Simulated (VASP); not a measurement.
Input of a VASP 6.6.1 run:

The input INCAR:

```
SYSTEM = ScTeI4
ALGO = Normal ; EDIFF = 1E-6
ENCUT = 520 ; GGA = PE
ISIF = 2 ; ISMEAR = 0
LASPH = .True. ; LCHARG = .False.
LREAL = .False. ; LWAVE = .False.
NBANDS = 32 ; NELM = 80
PREC = Accurate ; SIGMA = 0.1
```

KPOINTS

```
k-points
0
Gamma
  8 8 8
  0 0 0
```

The input POSCAR:

```
ScTeI4
1.0
    0.0000000000      4.7227274436      4.7227274436
    4.7227274436      0.0000000000      4.7227274436
    4.7227274436      4.7227274436      0.0000000000
Sc Te I
1 1 4
Direct
    0.0000000000      0.0000000000      0.0000000000
    0.7500000000      0.7500000000      0.7500000000
    0.8757765524      0.3747411492      0.3747411492
    0.3747411492      0.3747411492      0.3747411492
    0.3747411492      0.8757765524      0.3747411492
    0.3747411492      0.3747411492      0.8757765524
```

Potentials or basis: VASP PAW PBE potentials, release 64 (Sc_sv, Te, I).

Launch:

```sh
$ cat potpaw_PBE.64/Sc_sv/POTCAR potpaw_PBE.64/Te/POTCAR potpaw_PBE.64/I/POTCAR > POTCAR
$ mpirun -np 1 vasp_std > vasp.out
```

(1) Predict the pressure.

(2) Predict the band gap on the k mesh.

Results:

(1) 0.0 GPa.

(2) zero (an odd number of electrons rules out a gap without spin polarisation).

Caveat: spin-orbit coupling is left out, which moves the levels of the heavy elements; an odd number of electrons without spin polarisation forces a metal; a magnetic or distorted state may lie lower.

Cost: the PBE single point behind this (6 atoms in its input) took 8.6 min (wall time) on one MPI rank of Intel Xeon 6975P-C (Granite Rapids). The host was shared with other jobs, which can slow a run.
